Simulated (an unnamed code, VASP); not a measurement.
# One calculation of HfC, two programs

```
CELL_PARAMETERS angstrom
0.00000 2.28641 2.28641
2.28641 0.00000 2.28641
2.28641 2.28641 0.00000
ATOMIC_POSITIONS crystal
Hf 0.00000 0.00000 0.00000
C 0.50000 0.50000 0.50000
```

Alike in both runs: functional LDA; k mesh 16 × 16 × 16; occupations gaussian, width 0.1 eV; no spin polarisation.

The unnamed code relaxed the structure, and its values are those at the end. VASP's run is a single point on that final structure, the one shown.

|  | VASP | unnamed code |
| --- | --- | --- |
| version | VASP 6.6.1 | unnamed code |
| potentials or method | VASP PAW LDA potentials, release 64 (Hf_pv, C), cutoff 600 eV | scalar-relativistic, plane waves, PAW |
| valence electrons in the cell | 14 | 30 |

```csv
,VASP,unnamed code,unnamed code less VASP
gap on the k mesh at the Fermi level (eV),none,none,-
pressure (GPa),0.5,0.0,-0.51
```

LDA's correlation is that of Perdew and Zunger in VASP and of Perdew and Wang (1992) in the unnamed code. A gap of «none» marks a metal or a gap that the smearing closes. VASP's potentials hold 14 valence electrons a cell and the unnamed code's 30, so a difference there can come from the potentials and not from the codes.

Spin-orbit coupling is off throughout.

Run times:

- unnamed code: 7.5 s of wall time on 2 threads of an Intel Xeon Platinum 8488C (Sapphire Rapids), started by `dft run input.yaml --threads 2 --pin off --max-ram 5120MiB --backend cpu --events-out ev --progress --plain --runs-dir out`.

Each run was timed once on a shared host, so it is rough. The unnamed code's time covers its whole relaxation, of 2 steps. The unnamed code was a development build. These times show the scale of the cost.
